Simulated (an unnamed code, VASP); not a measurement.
**LiHF2: VASP beside the unnamed code**

```xyz
16
Lattice="-2.9437 -1.6996 4.3812 2.9437 -1.6996 4.3812 0.0000 3.3991 4.3812" Properties=species:S:1:pos:R:3 pbc="T T T"
Li   -2.8439   -1.6638    4.4327
Li   -0.0470    1.6539    8.7161
Li   -1.2547    0.7481    4.3547
Li    1.5536    0.7935    4.5877
H     0.1455    0.1292    6.5147
H     2.9013   -0.0406    6.6045
H     1.4249   -0.8300    2.2680
H     1.3148    0.8497   10.8753
F     0.0336   -0.0073    5.4313
F     0.0207   -1.6651    9.9031
F    -1.4989    0.7788    9.8049
F     1.4001    0.9353    9.7935
F    -0.0507    0.0531    7.6220
F    -0.0618    1.6659    3.2987
F     1.4579   -0.8233    3.3250
F    -1.4899   -0.8890    3.2417
```

Alike in both runs: task single point; functional PBEsol; k mesh 6 × 6 × 6; occupations fermi-dirac, width 0.0388 eV; no spin polarisation.

|  | VASP | unnamed code |
| --- | --- | --- |
| version | VASP 6.6.1 | unnamed code |
| potentials or method | VASP PAW PBE potentials, release 64 (Li_sv, H, F), cutoff 520 eV | scalar-relativistic, plane waves, PAW |
| valence electrons in the cell | 72 | 72 |

```csv
,VASP,unnamed code,unnamed code less VASP
gap on the k mesh at the Fermi level (eV),8.10,8.12,+0.023
least direct gap on the mesh (eV),8.12,8.15,+0.021
rms of the force components (eV/Å),0.623,0.603,-0.0201
```

VASP's potentials were made for PBE, not for PBEsol. Atom by atom the forces differ by 0.031 eV/Å (rms over components).

Noted on VASP's run: the cutoff is short for stress, so the pressure is rough.

How long it took:

- unnamed code: 18 s of wall time on 4 threads (processor not recorded), started by `dft run input.yaml --threads 4 --pin off --max-ram 5120MiB --backend cpu --events-out ev --progress --plain --runs-dir out`.

Each time is that of a single run on a host shared with other jobs, which can slow it. A time includes anything else that the run computed. The unnamed code was a development build.
